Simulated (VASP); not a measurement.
Write the native input for VASP 6.6.1 that does the following.

| Quantity | Value |
| --- | --- |
| Task | relaxation of cell and atoms |
| Functional | PBE |
| Potentials or basis | VASP PAW PBE potentials, release 64 (Sr_sv, Os) |
| Cutoff | 600 eV |
| k mesh | 12 × 12 × 10 |
| Occupations | gaussian, width 0.1 eV |
| Spin | no spin polarisation |
| Dipole correction | no |
| Further INCAR settings | ALGO = Fast; EDIFF = 1e-06; IBRION = 2; EDIFFG = -0.01; NSW = 100; ISIF = 3 |

The structure of SrOs2 lies in POSCAR:

```
SrOs2
1.0
    4.1319660376      0.0000000000      0.0000000000
   -2.0659830188      3.5783875562      0.0000000000
    0.0000000000      0.0000000000      5.0588759166
Sr Os
1 2
Direct
    0.0000000000      0.0000000000      0.0000000000
    0.3333333333      0.6666666667      0.4863468482
    0.6666666667      0.3333333333      0.5136531518
```

The cell was generated, and may not be a known phase.

The input as run:

INCAR

```
SYSTEM = SrOs2
  PREC = Accurate
  ENCUT = 600
  EDIFF = 1E-6
  ISMEAR = 0
  SIGMA = 0.1
  LREAL = .FALSE.
  LASPH = .TRUE.
  NELM = 100
  ALGO = Fast
  ISIF = 3
  LWAVE = .FALSE.
  LCHARG = .FALSE.
  GGA = PE
  IBRION = 2
  NSW = 100
  EDIFFG = -0.01
```

KPOINTS

```
regular mesh
0
G
  12 12 10
  0 0 0
```

Potentials or basis: VASP PAW PBE potentials, release 64 (Sr_sv, Os).

Launch:

```sh
$ cat potpaw_PBE.64/Sr_sv/POTCAR potpaw_PBE.64/Os/POTCAR > POTCAR
$ mpirun -np 1 vasp_std > vasp.out
```

It gave:

- Relaxed volume: 24.74 Å³/atom
- Relaxed cell: a = 4.115 Å, b = 4.115 Å, c = 5.063 Å, α = 90.00°, β = 90.00°, γ = 120.00°
- Space group after relaxing (to 0.1 Å): P-3m1 (No. 164)
- Energy gained by relaxing: 2.5 meV/atom
- Ionic steps: 16
- Pressure after relaxing: 0.0 GPa
- Largest force after relaxing: 0.009 eV/Å
- Band gap on the k mesh: zero (bands 13 and 14 overlap by 1.22 eV)

Caveat: spin-orbit coupling is left out, which moves the levels of the heavy elements.

Run time: 17 min on 1 thread of Intel(R) Xeon(R) 6975P-C (Granite Rapids), with other jobs on the host, peak memory 0.44 GiB.
